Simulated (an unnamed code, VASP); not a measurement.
## One calculation of Si3Mo, two programs

```
Si Mo
1.0
     0.00000    3.04597    3.04597
     3.04597    0.00000    3.04597
     3.04597    3.04597    0.00000
Si Mo
3 1
Direct
  0.25000 0.25000 0.25000
  0.50000 0.50000 0.50000
  0.75000 0.75000 0.75000
  0.00000 0.00000 0.00000
```

Change from the starting cell: species swapped into the Li3Mg type (Fm-3m, No. 225).

Alike in both runs: task relaxation of cell and atoms; functional PBE; k mesh 14 × 14 × 14; occupations gaussian, width 0.1 eV; no spin polarisation.

|  | VASP | unnamed code |
| --- | --- | --- |
| version | VASP 6.6.1 | unnamed code |
| potentials or method | VASP PAW PBE potentials, release 64 (Si, Mo_sv) | scalar-relativistic, plane waves, PAW |
| plane-wave cutoff (eV) | 600 | 420 |
| valence electrons in the cell | 26 | 26 |

The unnamed code gave:

| Property | Result |
| --- | --- |
| gap on the k mesh at the Fermi level, each at its own relaxed structure (eV) | none |
| relaxed volume (Å³/atom) | 14.15 |
| relaxed length of the cell vector where the two differ most in proportion (Å) | 4.310 |

Task: Estimate VASP's values.

Result: gap on the k mesh at the Fermi level, each at its own relaxed structure (eV): none; relaxed volume (Å³/atom): 14.16; relaxed length of the cell vector where the two differ most in proportion (Å): 4.310.

A gap of «none» marks a metal or a gap that the smearing closes.

Run times:

|  | VASP | unnamed code |
| --- | --- | --- |
| wall time | not given | 22 s |
| run on | 1 core | 1 thread |
| processor | AMD EPYC 7R13 (Zen 3) | Intel Xeon at 2.7 GHz |
| launch command | `mpirun -np 1 vasp_std > vasp.out` | `dft run input.yaml --threads 1 --pin off --max-ram 2560MiB --backend cpu --events-out ev --progress --plain --runs-dir out` |

Each run was timed once on a shared host, so it is rough. The unnamed code's time covers its whole relaxation, of 3 steps. The unnamed code was a development build. These times show the scale of the cost.
